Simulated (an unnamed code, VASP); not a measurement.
# Al: VASP beside the unnamed code

Contents of INCAR:

```
PREC     = Accurate       # precision mode
ENCUT    = 500            # plane-wave cutoff, eV
EDIFF    = 1E-6           # SCF threshold, eV
ISMEAR   = 0              # smearing method
SIGMA    = 0.1            # smearing width, eV
LREAL    = False          # projectors in reciprocal space
LASPH    = True           # aspherical terms in the spheres
NELM     = 120            # most SCF steps
ALGO     = Normal         # electronic algorithm
ISIF     = 2              # what is computed and relaxed
LWAVE    = False          # write WAVECAR
LCHARG   = True           # write CHGCAR
LELF     = True           # ELF
LVHAR    = True         
NBANDS   = 8              # bands
GGA_COMPAT= False
```

KPOINTS

```
Automatic mesh
0
Gamma
  8 8 8
```

Contents of POSCAR:

```
Al
1.0
    0.0000000000      2.0239800000      2.0239800000
    2.0239800000      0.0000000000      2.0239800000
    2.0239800000      2.0239800000      0.0000000000
Al
1
Direct
    0.0000000000      0.0000000000      0.0000000000
```

Input for the unnamed code:

```yaml
crystal:
  lattice:
    - [0.0, 2.02398, 2.02398]
    - [2.02398, 0.0, 2.02398]
    - [2.02398, 2.02398, 0.0]
  atoms:
    - { symbol: Al, position: [0.0, 0.0, 0.0] }
basis:
  ecutwfc: 420
kpoints:
  mp_grid: { grid: [8, 8, 8] }
hamiltonian:
  xc: lda
  pseudopotentials: { kind: paw, paw: { folder: soft_1 } }
scf:
  occupations: { method: gaussian, width: 0.1 }
output:
  forces: true
  stress: true
  eigenvalues: true
```

Alike in both runs: task single point; functional LDA; k mesh 8 × 8 × 8; occupations gaussian, width 0.1 eV; no spin polarisation.

```csv
,VASP,unnamed code
version,VASP 6.6.1,unnamed code
potentials or method,"VASP PAW LDA potentials, release 64 (Al), cutoff 500 eV","scalar-relativistic, plane waves, PAW"
valence electrons in the cell,3,3
```

VASP gave:

* gap on the k mesh at the Fermi level (eV): none
* pressure (GPa): -3.6

**Question.** Which values does the unnamed code return?

**Answer.** gap on the k mesh at the Fermi level (eV): none; pressure (GPa): -3.7.

LDA's correlation is that of Perdew and Zunger in VASP and of Perdew and Wang (1992) in the unnamed code. A gap of «none» marks a metal or a gap that the smearing closes.

Cost of the runs:

- unnamed code: 0.16 s of wall time on 1 thread of an AMD EPYC 9R45 (Zen 5), started by `dft run input.yaml --threads 1 --pin off --max-ram 3072MiB --backend cpu --events-out ev --progress --plain --runs-dir out`.

Each run was timed once on a shared host, so it is rough. A run may also have computed things that aren't shown. The unnamed code was a development build.
